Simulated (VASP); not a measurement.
Set up this calculation in VASP 6.6.1, as the native input.

| Quantity | Value |
| --- | --- |
| Task | single point |
| Functional | r2SCAN |
| Potentials or basis | VASP PAW PBE potentials, release 64 (Ge_d) |
| Cutoff | 550 eV |
| k mesh | 12 × 12 × 4 |
| Occupations | gaussian, width 0.01 eV |
| Spin | no spin polarisation |
| Dipole correction | no |
| Further INCAR settings | ALGO = Normal; EDIFF = 1e-06; NBANDS = 66 |

The system is Ge.

```xyz
8
Lattice="4.0035 0.0000 0.0000 -2.0017 3.4671 0.0000 0.0000 0.0000 13.1527" Properties=species:S:1:pos:R:3 pbc="T T T"
Ge    0.0000    0.0000    5.3510
Ge    0.0000    0.0000    7.8017
Ge    0.0000    0.0000   11.9273
Ge    0.0000    0.0000    1.2253
Ge    0.0000    2.3114    4.5260
Ge    2.0017    1.1557    8.6266
Ge    2.0017    1.1557   11.1024
Ge    0.0000    2.3114    2.0503
```

This isn't the form of Ge at room conditions, which is diamond.

These files were run (other wordings do the same):

POSCAR

```
Ge
1.0
    4.0034553963      0.0000000000      0.0000000000
   -2.0017276981      3.4670940761      0.0000000000
    0.0000000000      0.0000000000     13.1526505068
Ge
8
Direct
    0.0000000000      0.0000000000      0.4068365158
    0.0000000000      0.0000000000      0.5931634842
    0.0000000000      0.0000000000      0.9068365158
    0.0000000000      0.0000000000      0.0931634842
    0.3333333333      0.6666666667      0.3441163200
    0.6666666667      0.3333333333      0.6558836800
    0.6666666667      0.3333333333      0.8441163200
    0.3333333333      0.6666666667      0.1558836800
```

INCAR.step1

```
SYSTEM = Ge
PREC = Accurate ; ENCUT = 550
ISMEAR = 0 ; SIGMA = 0.01
LREAL = .FALSE. ; LASPH = .TRUE.
NELM = 120 ; NBANDS = 66
GGA = PE ; ALGO = Normal
EDIFF = 1E-5 ; LWAVE = .TRUE.
LCHARG = .FALSE. ; GGA_COMPAT = .FALSE.
KPAR = 4
```

INCAR.step2

```
SYSTEM = Ge
PREC = Accurate ; ENCUT = 550
EDIFF = 1E-6 ; ISMEAR = 0
SIGMA = 0.01 ; LREAL = .FALSE.
LASPH = .TRUE. ; NELM = 120
ALGO = Normal ; ISIF = 2
LWAVE = .FALSE. ; LCHARG = .FALSE.
METAGGA = R2SCAN ; LMIXTAU = .TRUE.
NBANDS = 66 ; ISTART = 1
GGA_COMPAT = .FALSE. ; KPAR = 4
```

KPOINTS

```
regular mesh
0
G
  12 12 4
  0 0 0
```

Potentials or basis: VASP PAW PBE potentials, release 64 (Ge_d).

Command:

```console
$ cat potpaw_PBE.64/Ge_d/POTCAR > POTCAR
$ cp INCAR.step1 INCAR
$ mpirun -np 4 vasp_std > vasp.out
$ cp INCAR.step2 INCAR
$ mpirun -np 4 vasp_std > vasp.out
```

Results of the run:

```
Pressure               : 0.1 GPa
Largest force          : 0.004 eV/Å
Band gap on the k mesh : 0.25 eV
```

Caveat: the PAW data sets were made with another functional, which shifts forces and pressure a little.

Run time: 22 min on 4 MPI ranks on Oxide Virtual Turin-like Processor, with other jobs on the host, peak memory 0.69 GiB a rank.
